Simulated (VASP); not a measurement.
# Yb (Pm-3m) in VASP: further runs, part 2 of 2

VASP 6.6.1. The steps go on from the part before.

## (3) Single point, BLYP (39.34 Å³/atom)

This run uses another cell than the first one, of 39.34 Å³/atom.

INCAR

```
SYSTEM = Yb
PREC = Accurate
ENCUT = 600
EDIFF = 1E-6
ISMEAR = -1
SIGMA = 0.1
LREAL = .False.
LASPH = .True.
NELM = 200
ALGO = Normal
ISIF = 2
LWAVE = .False.
LCHARG = .False.
GGA = B5
ALDAX = 1.0
AGGAX = 1.0
AGGAC = 1.0
ALDAC = 0.0
NBANDS = 18
GGA_COMPAT = .False.
LMAXMIX = 6
```

KPOINTS

```
regular mesh
0
Gamma
  10 10 10
  0 0 0
```

POSCAR

```
Yb
1.0
    3.4011307705      0.0000000000      0.0000000000
    0.0000000000      3.4011307705      0.0000000000
    0.0000000000      0.0000000000      3.4011307705
Yb
1
Direct
    0.0000000000      0.0000000000      0.0000000000
```

Potentials or basis: VASP PAW PBE potentials, release 64 (Yb).

Command:

```
cat potpaw_PBE.64/Yb/POTCAR > POTCAR
mpirun -np 1 vasp_std > vasp.out
```

OUTCAR:

```text
SYSTEM = Yb
   PREC = Accurate
   ENCUT = 600
   EDIFF = 1E-6
   ISMEAR = -1
   LREAL = .False.
   LASPH = .True.
   NELM = 200
   ISIF = 2
   GGA = B5

 ion  position               nearest neighbor table
   1  0.000  0.000  0.000-

  LATTYP: Found a simple cubic cell.
 ALAT       =     3.4011307705

  Lattice vectors:

 A1 = (   3.4011307705,   0.0000000000,   0.0000000000)
 A2 = (   0.0000000000,   3.4011307705,   0.0000000000)
 A3 = (   0.0000000000,   0.0000000000,   3.4011307705)

Analysis of symmetry for initial positions (statically):
=====================================================================
 Subroutine PRICEL returns:
 Original cell was already a primitive cell.

 Routine SETGRP: Setting up the symmetry group for a
 simple cubic supercell.

 Subroutine GETGRP returns: Found 48 space group operations
 (whereof 48 operations were pure point group operations)
 out of a pool of 48 trial point group operations.

The static configuration has the point symmetry O_h .

Analysis of symmetry for dynamics (positions and initial velocities):
=====================================================================
 Subroutine PRICEL returns:
 Original cell was already a primitive cell.

 Routine SETGRP: Setting up the symmetry group for a
 simple cubic supercell.

 Subroutine GETGRP returns: Found 48 space group operations
 (whereof 48 operations were pure point group operations)
 out of a pool of 48 trial point group operations.

The dynamic configuration has the point symmetry O_h .

 Subroutine INISYM returns: Found 48 space group operations
 (whereof 48 operations are pure point group operations),
 and found     1 'primitive' translations

----------------------------------------------------------------------------------------

                                     Primitive cell

  volume of cell :      39.3432

  direct lattice vectors                    reciprocal lattice vectors
     3.401130771  0.000000000  0.000000000     0.294019862  0.000000000  0.000000000
     0.000000000  3.401130771  0.000000000     0.000000000  0.294019862  0.000000000
     0.000000000  0.000000000  3.401130771     0.000000000  0.000000000  0.294019862

  length of vectors
     3.401130771  3.401130771  3.401130771     0.294019862  0.294019862  0.294019862

  position of ions in fractional coordinates (direct lattice)
     0.000000000  0.000000000  0.000000000

  ion indices of the primitive-cell ions
   primitive index   ion index
                 1           1

----------------------------------------------------------------------------------------

 KPOINTS: regular mesh

Automatic generation of k-mesh.
 Grid dimensions read from file:
 generate k-points for:   10   10   10

 Generating k-lattice:

  Cartesian coordinates                     Fractional coordinates (reciprocal lattice)
     0.029401986  0.000000000  0.000000000     0.100000000  0.000000000  0.000000000
     0.000000000  0.029401986  0.000000000     0.000000000  0.100000000  0.000000000
     0.000000000  0.000000000  0.029401986     0.000000000  0.000000000  0.100000000

  Length of vectors
     0.029401986  0.029401986  0.029401986

  Shift w.r.t. Gamma in fractional coordinates (k-lattice)
     0.000000000  0.000000000  0.000000000

 Subroutine IBZKPT returns following result:
 ===========================================

 Found     56 irreducible k-points:

 Following reciprocal coordinates:
            Coordinates               Weight
  0.000000  0.000000  0.000000      1.000000
  0.100000  0.000000  0.000000      6.000000
  0.200000  0.000000  0.000000      6.000000
  0.300000  0.000000  0.000000      6.000000
  0.400000  0.000000  0.000000      6.000000
  0.500000  0.000000  0.000000      3.000000
[... 16 lines left out ...]
  0.200000  0.100000  0.100000     24.000000
  0.300000  0.100000  0.100000     24.000000
 [... further k-points ...]
   k-points           NKPTS =     56   k-points in BZ     NKDIM =     56   number of bands    NBANDS=     18
   number of dos      NEDOS =    301   number of ions     NIONS =      1
   total plane-waves  NPLWV =  21952
   dimension x,y,z NGX =    28 NGY =   28 NGZ =   28
   dimension x,y,z NGXF=    56 NGYF=   56 NGZF=   56
   ions per type =               1
   NGX,Y,Z   is equivalent  to a cutoff of  13.69, 13.69, 13.69 a.u.
   NGXF,Y,Z  is equivalent  to a cutoff of  27.37, 27.37, 27.37 a.u.
 SYSTEM =  Yb
   PREC   = accura    normal or accurate (medium, high low for compatibility)
   ISTART =      0    job   : 0-new  1-cont  2-samecut
   ICHARG =      2    charge: 1-file 2-atom 10-const
   ISPIN  =      1    spin polarized calculation?
   LNONCOLLINEAR =      F non collinear calculations
   LSORBIT =      F    spin-orbit coupling
   LASPH  =      T    aspherical Exc in radial PAW
   ENCUT  =  600.0 eV  44.10 Ry    6.64 a.u.   6.79  6.79  6.79*2*pi/ulx,y,z
   NELM   =    200;   NELMIN=  2; NELMDL= -5     # of ELM steps
   EDIFF  = 0.1E-05   stopping-criterion for ELM
   LREAL  =      F    real-space projection
   EDIFFG = 0.1E-04   stopping-criterion for IOM
   NSW    =      0    number of steps for IOM
   IBRION =     -1    ionic relax: 0-MD 1-quasi-New 2-CG
   NFREE  =      0    steps in history (QN), initial steepest desc. (CG)
   ISIF   =      2    stress and relaxation
   ISYM   =      2    0-nonsym 1-usesym 2-fastsym
   POTIM  = 0.5000    time-step for ionic-motion
   TEBEG  =    0.0;   TEEND  =   0.0 temperature during run
   PSTRESS=    0.0 pullay stress
   NELECT =      24.0000    total number of electrons
   NUPDOWN=      -1.0000    fix difference up-down
   EMIN   =  10.00;   EMAX   =-10.00  energy-range for DOS
   EFERMI =   0.00;   METHOD = LEGACY
   ISMEAR =    -1;   SIGMA  =   0.10  broadening in eV -4-tet -1-fermi 0-gaus
   EFERMI_NEDOS =   21; number of points for ismear=-14 and -15
   IALGO  =     38    algorithm
   IMIX   =      4    mixing-type and parameters
     AMIX     =   0.40;   BMIX     =  1.00
     AMIX_MAG =   1.60;   BMIX_MAG =  1.00
  volume/ion in A,a.u.               =      39.34       265.50
  Fermi-wavevector in a.u.,A,eV,Ry     =   1.388423  2.623740 26.228215  1.927719
  Thomas-Fermi vector in A             =   2.512551
   LORBIT       =      0    0 simple, 1 ext, 2 COOP (PROOUT), +10 PAW based schemes
   GGA     = B5    functional components
   LHFCALC =     F    Hartree Fock is set to
   AEXX    =    0.0000 exact exchange contribution
   IVDW    =     0    specifies the selected vdW correction
   LEPSILON=     F    determine dielectric tensor
   LRPA    =     F    only Hartree local field effects (RPA)
 non-spin polarized calculation
  energy-cutoff  :      600.00
  volume of cell :       39.34
 maximum number of plane-waves:      1357
 NGX is ok and might be reduce to    28

 number of electron      23.9999995 magnetization

 Free energy of the ion-electron system (eV)
  ---------------------------------------------------
  ext. energy  EPLUGINS =         0.00000000
  ---------------------------------------------------
  free energy    TOTEN  =        -2.32620438 eV

  energy without entropy =       -2.24747655  energy(sigma->0) =       -2.28684047

 E-fermi :   1.5945     XC(G=0):  -8.5617

 val. band max:        1.5666227572   @ k =   0.5000   0.4000   0.3000
 cond. band min:       1.6007513536   @ k =   0.5000   0.1000   0.0000
 fundamental gap:      0.0341285964
 Fermi energy:         1.5945441352

 k-point     1 :       0.0000    0.0000    0.0000
  band No.  band energies     occupation
      1     -50.1329      2.00000
      2     -22.5185      2.00000
      3     -22.5185      2.00000
      4     -22.5185      2.00000
      5      -3.0922      2.00000
      6       1.0440      1.99190
[... 10 lines left out ...]
     17       7.8171      0.00000
     18      11.2989      0.00000

 k-point     2 :       0.1000    0.0000    0.0000
  band No.  band energies     occupation
      1     -50.1311      2.00000
      2     -22.5596      2.00000
      3     -22.5151      2.00000
      4     -22.5151      2.00000
      5      -2.9139      2.00000
      6       1.0359      1.99253
[... 10 lines left out ...]
     17       7.8424      0.00000
     18      10.4021      0.00000
[... 442 lines left out ...]
 k-point    24 :       0.3000    0.1000    0.1000
  band No.  band energies     occupation
      1     -50.1174      2.00000
      2     -22.7845      2.00000
      3     -22.5330      2.00000
      4     -22.5295      2.00000
      5      -1.3291      2.00000
      6       0.9911      1.99522
[... 10 lines left out ...]
     17       7.3095      0.00000
     18       9.3479      0.00000

 [... further k-points ...]

------------------------ aborting loop because EDIFF is reached ----------------------------------------

  FORCE on cell =-STRESS in cart. coord.  units (eV):
  Direction    XX          YY          ZZ          XY          YZ          ZX
  --------------------------------------------------------------------------------------
  -------------------------------------------------------------------------------------
  Total       -0.5452120     -0.5452120     -0.5452120     -0.0000000     -0.0000000      0.0000000
  in kB      -22.2027106    -22.2027106    -22.2027106     -0.0000000     -0.0000000      0.0000000
  external PRESSURE =     -22.2027106 kB  Pullay stress =       0.0000000 kB

 VOLUME and BASIS-vectors are now :
 -----------------------------------------------------------------------------
  energy-cutoff  :      600.00
  volume of cell :       39.34
      direct lattice vectors                 reciprocal lattice vectors
     3.401130771  0.000000000  0.000000000     0.294019862  0.000000000  0.000000000
     0.000000000  3.401130771  0.000000000     0.000000000  0.294019862  0.000000000
     0.000000000  0.000000000  3.401130771     0.000000000  0.000000000  0.294019862

 POSITION                                       TOTAL-FORCE (eV/Angst)
 -----------------------------------------------------------------------------------
      0.00000      0.00000      0.00000         0.000000      0.000000      0.000000
 -----------------------------------------------------------------------------------
    total drift:                               -0.000000     -0.000000     -0.000000

  FREE ENERGIE OF THE ION-ELECTRON SYSTEM (eV)
  ---------------------------------------------------
  free  energy   TOTEN  =        -2.3262043828 eV

  energy  without entropy=       -2.2474765539  energy(sigma->0) =       -2.28684047
```

stdout:

```text
POSCAR found type information on POSCAR Yb
 POSCAR found :  1 types and       1 ions
 scaLAPACK will be used
 -----------------------------------------------------------------------------
|                                                                             |
|                                                                             |
|     You enforced a specific xc type in the INCAR file but a different       |
|     I HOPE YOU KNOW WHAT YOU ARE DOING!                                     |
|                                                                             |
 -----------------------------------------------------------------------------

 LDA part: xc-table for (Slater(with rela. corr.)+VWN5), standard interpolation
 POSCAR, INCAR and KPOINTS ok, starting setup
 FFT: planning ... GRIDC
 FFT: planning ... GRID_SOFT
 FFT: planning ... GRID
 WAVECAR not read
 entering main loop
```

Run time: 1.8 min. Hardware: 1 thread of Intel Xeon 8481C, shared host; peak memory 0.2 GiB.

Results:

```yaml
Free_energy: -2.3262 eV
Pressure: -2.2 GPa
Band_gap_on_the_k_mesh: zero (bands 12 and 13 overlap by 0.72 eV)
```

Levels at points of the mesh, in eV from the Fermi level:
```
           k point  band 8  band 9  band 10  band 11  band 12  band 13  band 14  band 15  band 16  band 17
(0.00, 0.00, 0.00)   -0.55   -0.53    -0.53    -0.53    -0.47     0.55     0.55     6.22     6.22     6.22
(0.50, 0.00, 0.00)   -0.54   -0.54    -0.49    -0.45    -0.45     0.07     1.27     3.69     3.69     6.50
(0.50, 0.50, 0.00)   -0.54   -0.54    -0.52    -0.46    -0.45     0.45     3.25     3.25     4.26     4.26
(0.50, 0.50, 0.50)   -0.57   -0.47    -0.47    -0.47     0.41     0.41     0.41     6.08     6.94     6.94
```

Caveat: the PAW data sets were made with another functional, which shifts forces and pressure a little; spin-orbit coupling is left out, which moves the levels of the heavy elements. Spin polarisation is off, so any magnetic state and its effect on volume and gap are missing.

The gap in the log of VASP goes by the Fermi energy; the results here count the filled bands.